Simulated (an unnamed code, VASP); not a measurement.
**One calculation of Mg2Cl, two programs**

```xyz
9
Lattice="6.2834 0.0000 0.0000 -3.1417 5.4416 0.0000 0.0000 0.0000 6.9126" Properties=species:S:1:pos:R:3 pbc="T T T"
Mg    1.7531    1.4801    1.4724
Mg    4.1250    0.7781    3.7766
Mg    3.5470    3.1833    6.0808
Mg    0.4053    2.2583    5.4402
Mg   -1.3886    3.9615    3.1360
Mg    0.9833    4.6634    0.8318
Cl    2.9218    0.0000    2.3042
Cl   -1.4609    2.5303    4.6084
Cl    1.6808    2.9112    0.0000
```

Alike in both runs: task single point; functional PBE; k mesh 3 × 3 × 4; occupations gaussian, width 0.1 eV; no spin polarisation.

|  | VASP | unnamed code |
| --- | --- | --- |
| version | VASP 6.6.1 | unnamed code |
| potentials or method | VASP PAW PBE potentials, release 64 (Mg, Cl) | scalar-relativistic, plane waves, PAW |
| plane-wave cutoff (eV) | 520 | 420 |
| valence electrons in the cell | 33 | 81 |

The unnamed code gave:

```
gap on the k mesh at the Fermi level (eV)                     : none
pressure (GPa)                                                : 22.2
traceless stress, the component that is largest in VASP (GPa) : 0.70
rms of the force components (eV/Å)                            : 1.676
```

Problem. Estimate VASP's values.

Solution. gap on the k mesh at the Fermi level (eV): none; pressure (GPa): 22.5; traceless stress, the component that is largest in VASP (GPa): 0.71; rms of the force components (eV/Å): 1.692.

Atom by atom the forces differ by 0.017 eV/Å (rms over components). A gap of «none» marks a metal or a gap that the smearing closes. VASP's potentials hold 33 valence electrons a cell and the unnamed code's 81, so a difference there can come from the potentials and not from the codes.

The k mesh is coarse, so the values compare programs but aren't converged.

How long it took:

|  | VASP | unnamed code |
| --- | --- | --- |
| wall time | not given | 6.5 s |
| run on | 1 core | 1 thread |
| processor | Intel Xeon 6975P-C (Granite Rapids) | Intel Xeon 6975P-C (Granite Rapids) |
| launch command | `mpirun -np 1 vasp_std > vasp.out` | `dft run input.yaml --threads 1 --pin off --max-ram 2560MiB --backend cpu --events-out ev --progress --plain --runs-dir out` |

Each time is that of a single run on a shared host, so it is rough. A run may also have computed things that aren't shown. The unnamed code was a development build.
